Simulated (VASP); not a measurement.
# Al (Fm-3m) in VASP: a series of runs

The runs below take Al through single point, with PBEsol, LDA.

All numbers are computed with VASP 6.6.1; they aren't measurements. Logs are shortened: lines on timing, memory, paths and dates and some standing lists are left out, and cuts for length are marked.

## Step 1: The cell of the first run

It takes space group Fm-3m (No. 225, cubic). Conventional cell: a = 4.015 Å, b = 4.015 Å, c = 4.015 Å, α = 90.00°, β = 90.00°, γ = 90.00°. Al (site symmetry m-3m) has 12 Al at 2.84 Å within 3.7 Å.

## Step 2: Single point, PBEsol

INCAR reads:

```
  ALGO = Normal
  EDIFF = 1E-6
  ENCUT = 500
  GGA = PS
  GGA_COMPAT = False
  ISIF = 2
  ISMEAR = 1
  LASPH = True
  LCHARG = False
  LREAL = False
  LWAVE = False
  NBANDS = 8
  NELM = 120
  PREC = Accurate
  SIGMA = 0.1
```

KPOINTS reads:

```
k-points
0
Gamma
  34 34 34
```

POSCAR reads:

```
Al
1.0
    0.0000000000      2.0074744330      2.0074744330
    2.0074744330      0.0000000000      2.0074744330
    2.0074744330      2.0074744330      0.0000000000
Al
1
Direct
    0.0000000000      0.0000000000      0.0000000000
```

Potentials or basis: VASP PAW PBE potentials, release 64 (Al).

On the command line:

```
cat potpaw_PBE.64/Al/POTCAR > POTCAR
mpirun -np 1 vasp_std > vasp.out
```

OUTCAR:

```text
EDIFF = 1E-6
   ENCUT = 500
   GGA = PS
   ISIF = 2
   ISMEAR = 1
   LASPH = True
   LREAL = False
   NELM = 120
   PREC = Accurate

 ion  position               nearest neighbor table
   1  0.000  0.000  0.000-

  LATTYP: Found a face centered cubic cell.
 ALAT       =     4.0149488660

  Lattice vectors:

 A1 = (   0.0000000000,   2.0074744330,   2.0074744330)
 A2 = (   2.0074744330,   0.0000000000,   2.0074744330)
 A3 = (   2.0074744330,   2.0074744330,   0.0000000000)

Analysis of symmetry for initial positions (statically):
=====================================================================
 Subroutine PRICEL returns:
 Original cell was already a primitive cell.

 Routine SETGRP: Setting up the symmetry group for a
 face centered cubic supercell.

 Subroutine GETGRP returns: Found 48 space group operations
 (whereof 48 operations were pure point group operations)
 out of a pool of 48 trial point group operations.

The static configuration has the point symmetry O_h .

Analysis of symmetry for dynamics (positions and initial velocities):
=====================================================================
 Subroutine PRICEL returns:
 Original cell was already a primitive cell.

 Routine SETGRP: Setting up the symmetry group for a
 face centered cubic supercell.

 Subroutine GETGRP returns: Found 48 space group operations
 (whereof 48 operations were pure point group operations)
 out of a pool of 48 trial point group operations.

The dynamic configuration has the point symmetry O_h .

 Subroutine INISYM returns: Found 48 space group operations
 (whereof 48 operations are pure point group operations),
 and found     1 'primitive' translations

----------------------------------------------------------------------------------------

                                     Primitive cell

  volume of cell :      16.1801

  direct lattice vectors                    reciprocal lattice vectors
     0.000000000  2.007474433  2.007474433    -0.249069175  0.249069175  0.249069175
     2.007474433  0.000000000  2.007474433     0.249069175 -0.249069175  0.249069175
     2.007474433  2.007474433  0.000000000     0.249069175  0.249069175 -0.249069175

  length of vectors
     2.838997569  2.838997569  2.838997569     0.431400465  0.431400465  0.431400465

  position of ions in fractional coordinates (direct lattice)
     0.000000000  0.000000000  0.000000000

  ion indices of the primitive-cell ions
   primitive index   ion index
                 1           1

----------------------------------------------------------------------------------------

 KPOINTS: k-points

Automatic generation of k-mesh.
 Grid dimensions read from file:
 generate k-points for:   34   34   34

 Generating k-lattice:

  Cartesian coordinates                     Fractional coordinates (reciprocal lattice)
    -0.007325564  0.007325564  0.007325564     0.029411765  0.000000000  0.000000000
     0.007325564 -0.007325564  0.007325564     0.000000000  0.029411765  0.000000000
     0.007325564  0.007325564 -0.007325564     0.000000000  0.000000000  0.029411765

  Length of vectors
     0.012688249  0.012688249  0.012688249

  Shift w.r.t. Gamma in fractional coordinates (k-lattice)
     0.000000000  0.000000000  0.000000000

 Subroutine IBZKPT returns following result:
 ===========================================

 Found   1059 irreducible k-points:

 Following reciprocal coordinates:
            Coordinates               Weight
  0.000000  0.000000  0.000000      1.000000
  0.029412  0.000000  0.000000      8.000000
  0.058824  0.000000  0.000000      8.000000
  0.088235  0.000000  0.000000      8.000000
  0.117647  0.000000  0.000000      8.000000
  0.147059  0.000000  0.000000      8.000000
[... 16 lines left out ...]
  0.147059  0.029412  0.000000     24.000000
  0.176471  0.029412  0.000000     24.000000
 [... further k-points ...]
   k-points           NKPTS =   1059   k-points in BZ     NKDIM =   1059   number of bands    NBANDS=      8
   number of dos      NEDOS =    301   number of ions     NIONS =      1
   total plane-waves  NPLWV =  13824
   dimension x,y,z NGX =    24 NGY =   24 NGZ =   24
   dimension x,y,z NGXF=    48 NGYF=   48 NGZF=   48
   ions per type =               1
   NGX,Y,Z   is equivalent  to a cutoff of  14.05, 14.05, 14.05 a.u.
   NGXF,Y,Z  is equivalent  to a cutoff of  28.11, 28.11, 28.11 a.u.
 SYSTEM =  unknown system
   PREC   = accura    normal or accurate (medium, high low for compatibility)
   ISTART =      0    job   : 0-new  1-cont  2-samecut
   ICHARG =      2    charge: 1-file 2-atom 10-const
   ISPIN  =      1    spin polarized calculation?
   LNONCOLLINEAR =      F non collinear calculations
   LSORBIT =      F    spin-orbit coupling
   LASPH  =      T    aspherical Exc in radial PAW
   ENCUT  =  500.0 eV  36.75 Ry    6.06 a.u.   5.18  5.18  5.18*2*pi/ulx,y,z
   NELM   =    120;   NELMIN=  2; NELMDL= -5     # of ELM steps
   EDIFF  = 0.1E-05   stopping-criterion for ELM
   LREAL  =      F    real-space projection
   EDIFFG = 0.1E-04   stopping-criterion for IOM
   NSW    =      0    number of steps for IOM
   IBRION =     -1    ionic relax: 0-MD 1-quasi-New 2-CG
   NFREE  =      0    steps in history (QN), initial steepest desc. (CG)
   ISIF   =      2    stress and relaxation
   ISYM   =      2    0-nonsym 1-usesym 2-fastsym
   POTIM  = 0.5000    time-step for ionic-motion
   TEBEG  =    0.0;   TEEND  =   0.0 temperature during run
   PSTRESS=    0.0 pullay stress
   NELECT =       3.0000    total number of electrons
   NUPDOWN=      -1.0000    fix difference up-down
   EMIN   =  10.00;   EMAX   =-10.00  energy-range for DOS
   EFERMI =   0.00;   METHOD = LEGACY
   ISMEAR =     1;   SIGMA  =   0.10  broadening in eV -4-tet -1-fermi 0-gaus
   EFERMI_NEDOS =   21; number of points for ismear=-14 and -15
   IALGO  =     38    algorithm
   IMIX   =      4    mixing-type and parameters
     AMIX     =   0.40;   BMIX     =  1.00
     AMIX_MAG =   1.60;   BMIX_MAG =  1.00
  volume/ion in A,a.u.               =      16.18       109.19
  Fermi-wavevector in a.u.,A,eV,Ry     =   0.933516  1.764090 11.856833  0.871453
  Thomas-Fermi vector in A             =   2.060226
   LORBIT       =      0    0 simple, 1 ext, 2 COOP (PROOUT), +10 PAW based schemes
   GGA     = PS    functional components
   LHFCALC =     F    Hartree Fock is set to
   AEXX    =    0.0000 exact exchange contribution
   IVDW    =     0    specifies the selected vdW correction
   LEPSILON=     F    determine dielectric tensor
   LRPA    =     F    only Hartree local field effects (RPA)
 non-spin polarized calculation
 Methfessel and Paxton  Order N= 1 SIGMA  =   0.10
  energy-cutoff  :      500.00
  volume of cell :       16.18
 maximum number of plane-waves:       425
 NGX is ok and might be reduce to    24

 number of electron       3.0000000 magnetization

 Free energy of the ion-electron system (eV)
  ---------------------------------------------------
  ext. energy  EPLUGINS =         0.00000000
  ---------------------------------------------------
  free energy    TOTEN  =        -4.09177215 eV

  energy without entropy =       -4.09166275  energy(sigma->0) =       -4.09173568

 E-fermi :   8.1740     XC(G=0): -10.3285

 val. band max:        8.1730349466   @ k =  -0.3235   0.4412   0.1471
 cond. band min:       8.1834316846   @ k =  -0.2647   0.2647   0.0882
 fundamental gap:      0.0103967381
 Fermi energy:         8.1740442964

 k-point     1 :       0.0000    0.0000    0.0000
  band No.  band energies     occupation
      1      -3.1106      2.00000
      2      20.8585      0.00000
      3      20.8585      0.00000
      4      20.8585      0.00000
      5      22.4991      0.00000
      6      22.4991      0.00000
      7      22.4991      0.00000
      8      24.7823      0.00000

 k-point     2 :       0.0294    0.0000    0.0000
  band No.  band energies     occupation
      1      -3.0868      2.00000
      2      20.2949      0.00000
      3      20.7620      0.00000
      4      20.7620      0.00000
      5      22.6332      0.00000
      6      22.6332      0.00000
      7      22.7909      0.00000
      8      25.0371      0.00000

 k-point     3 :       0.0588    0.0000    0.0000
  band No.  band energies     occupation
      1      -3.0153      2.00000
      2      19.2311      0.00000
      3      20.5371      0.00000
      4      20.5371      0.00000
      5      22.9696      0.00000
      6      22.9696      0.00000
      7      23.0645      0.00000
      8      25.7776      0.00000

 k-point     4 :       0.0882    0.0000    0.0000
  band No.  band energies     occupation
      1      -2.8963      2.00000
      2      18.0547      0.00000
      3      20.2718      0.00000
      4      20.2718      0.00000
      5      23.1267      0.00000
      6      23.4146      0.00000
      7      23.4146      0.00000
      8      26.6605      0.00000

 k-point     5 :       0.1176    0.0000    0.0000
  band No.  band energies     occupation
      1      -2.7299      2.00000
      2      16.8524      0.00000
      3      20.0097      0.00000
      4      20.0097      0.00000
      5      23.0823      0.00000
      6      23.9047      0.00000
      7      23.9047      0.00000
      8      26.0970      0.00000
[... 177 lines left out ...]
 k-point    22 :       0.1176    0.0294    0.0000
  band No.  band energies     occupation
      1      -2.7695      2.00000
      2      17.2598      0.00000
      3      19.5425      0.00000
      4      20.3597      0.00000
      5      23.1169      0.00000
      6      23.4000      0.00000
      7      24.3083      0.00000
      8      25.5708      0.00000

 k-point    23 :       0.1471    0.0294    0.0000
  band No.  band energies     occupation
      1      -2.5716      2.00000
      2      16.0621      0.00000
      3      19.2773      0.00000
      4      20.1530      0.00000
      5      23.2713      0.00000
      6      23.6212      0.00000
      7      24.7811      0.00000
      8      24.9934      0.00000

 k-point    24 :       0.1765    0.0294    0.0000
  band No.  band energies     occupation
      1      -2.3265      2.00000
      2      14.8758      0.00000
      3      19.0463      0.00000
      4      19.9547      0.00000
      5      23.1826      0.00000
      6      23.7784      0.00000
      7      24.7812      0.00000
      8      24.9627      0.00000

 [... further k-points ...]

------------------------ aborting loop because EDIFF is reached ----------------------------------------

  FORCE on cell =-STRESS in cart. coord.  units (eV):
  Direction    XX          YY          ZZ          XY          YZ          ZX
  --------------------------------------------------------------------------------------
  -------------------------------------------------------------------------------------
  Total       -0.0006889     -0.0006889     -0.0006889     -0.0000000     -0.0000000      0.0000000
  in kB       -0.0682167     -0.0682167     -0.0682167     -0.0000000     -0.0000000      0.0000000
  external PRESSURE =      -0.0682167 kB  Pullay stress =       0.0000000 kB

 VOLUME and BASIS-vectors are now :
 -----------------------------------------------------------------------------
  energy-cutoff  :      500.00
  volume of cell :       16.18
      direct lattice vectors                 reciprocal lattice vectors
     0.000000000  2.007474433  2.007474433    -0.249069175  0.249069175  0.249069175
     2.007474433  0.000000000  2.007474433     0.249069175 -0.249069175  0.249069175
     2.007474433  2.007474433  0.000000000     0.249069175  0.249069175 -0.249069175

 POSITION                                       TOTAL-FORCE (eV/Angst)
 -----------------------------------------------------------------------------------
      0.00000      0.00000      0.00000        -0.000000     -0.000000      0.000000
 -----------------------------------------------------------------------------------
    total drift:                               -0.000000      0.000000      0.000000

  FREE ENERGIE OF THE ION-ELECTRON SYSTEM (eV)
  ---------------------------------------------------
  free  energy   TOTEN  =        -4.0917721488 eV

  energy  without entropy=       -4.0916627545  energy(sigma->0) =       -4.09173568
```

It took 52 s on 1 thread of Intel Xeon (Emerald Rapids), shared host; peak memory 0.22 GiB.

Results:

| Quantity | Value |
| --- | --- |
| Free energy | -4.0918 eV |
| Pressure | 0.0 GPa |
| Band gap on the k mesh | zero (an odd number of electrons rules out a gap without spin polarisation) |

Caveat: the PAW data sets were made with another functional, which shifts forces and pressure a little.

## Step 3: Single point, PBEsol

INCAR reads:

```
SYSTEM = Al
ALGO     = Normal         ! electronic algorithm
EDIFF    = 1E-6           ! SCF threshold, eV
ENCUT    = 500            ! plane-wave cutoff, eV
GGA      = PS             ! functional
GGA_COMPAT= .False.      
ISIF     = 2              ! what is computed and relaxed
ISMEAR   = 1              ! smearing method
LASPH    = .True.         ! aspherical terms in the spheres
LCHARG   = .True.         ! write CHGCAR
LELF     = .True.         ! ELF
LREAL    = .False.        ! projectors in reciprocal space
LVHAR    = .True.       
LWAVE    = .False.        ! write WAVECAR
NBANDS   = 8              ! bands
NELM     = 120            ! most SCF steps
PREC     = Accurate       ! precision mode
SIGMA    = 0.1            ! smearing width, eV
```

KPOINTS reads:

```
k-points
0
Gamma
  23 23 23
  0 0 0
```

POSCAR reads:

```
Al
1.0
    0.0000000000      2.0074744333      2.0074744333
    2.0074744333      0.0000000000      2.0074744333
    2.0074744333      2.0074744333      0.0000000000
Al
1
Direct
    0.0000000000      0.0000000000      0.0000000000
```

Potentials or basis: VASP PAW PBE potentials, release 64 (Al).

On the command line:

```
cat potpaw_PBE.64/Al/POTCAR > POTCAR
mpirun -np 1 vasp_std > vasp.out
```

Wall time 22 s (1 thread of Intel Xeon 8481C, shared host); peak memory 0.16 GiB.

It converged, with:

* Free energy: -4.0914 eV
* Pressure: 0.0 GPa
* Band gap on the k mesh: zero (an odd number of electrons rules out a gap without spin polarisation)

Levels at points of the mesh, in eV from the Fermi level:
```csv
k point,band 1,band 2,band 3,band 4
"(0.00, 0.00, 0.00)",-11.26,12.71,12.71,12.71
```

Caveat: the PAW data sets were made with another functional, which shifts forces and pressure a little.

## Step 4: Single point, LDA

This run uses another cell than the first one, of 15.80 Å³/atom.

INCAR reads:

```
SYSTEM = Al
PREC = Accurate
ENCUT = 500
EDIFF = 1E-6
ISMEAR = 1
SIGMA = 0.1
LREAL = .False.
LASPH = .True.
NELM = 120
ALGO = Normal
ISIF = 2
LWAVE = .False.
LCHARG = .False.
GGA = CA
NBANDS = 8
GGA_COMPAT = .False.
```

KPOINTS reads:

```
regular mesh
0
Gamma
  23 23 23
  0 0 0
```

POSCAR reads:

```
Al
1.0
    0.0000000000      1.9914768183      1.9914768183
    1.9914768183      0.0000000000      1.9914768183
    1.9914768183      1.9914768183      0.0000000000
Al
1
Direct
    0.0000000000      0.0000000000      0.0000000000
```

Potentials or basis: VASP PAW LDA potentials, release 64 (Al).

On the command line:

```
cat potpaw_LDA.64/Al/POTCAR > POTCAR
mpirun -np 1 vasp_std > vasp.out
```

Wall time 21 s (1 thread of Intel Xeon 8481C, shared host); peak memory 0.15 GiB.

The run converged. Its results:

```yaml
Free_energy: -4.1909 eV
Pressure: 0.1 GPa
Band_gap_on_the_k_mesh: zero (an odd number of electrons rules out a gap without spin polarisation)
```

Levels at points of the mesh, in eV from the Fermi level:
| k point | band 1 | band 2 | band 3 | band 4 |
| --- | --- | --- | --- | --- |
| (0.00, 0.00, 0.00) | -11.40 | 12.81 | 12.81 | 12.81 |

## Step 5: Summary

| level | potentials or basis | cell | k mesh | gap on the mesh (eV) | pressure (GPa) |
| --- | --- | --- | --- | --- | --- |
| PBEsol | VASP PAW PBE potentials, release 64 (Al) | a = 2.839 Å, angles 60.0°, 1 atom | 34 × 34 × 34 | none | 0.0 |
| PBEsol | VASP PAW PBE potentials, release 64 (Al) | a = 2.839 Å, angles 60.0°, 1 atom | 23 × 23 × 23 | none | 0.0 |
| LDA | VASP PAW LDA potentials, release 64 (Al) | a = 2.816 Å, angles 60.0°, 1 atom | 23 × 23 × 23 | none | 0.1 |

Alike in all rows: task single point; no spin polarisation; cutoff (eV) 500; smearing methfessel-paxton 0.1 eV.

Caveats: the PAW data sets were made with another functional, which shifts forces and pressure a little (at least some runs).

Absolute energies hang on the potentials; compare differences alone.
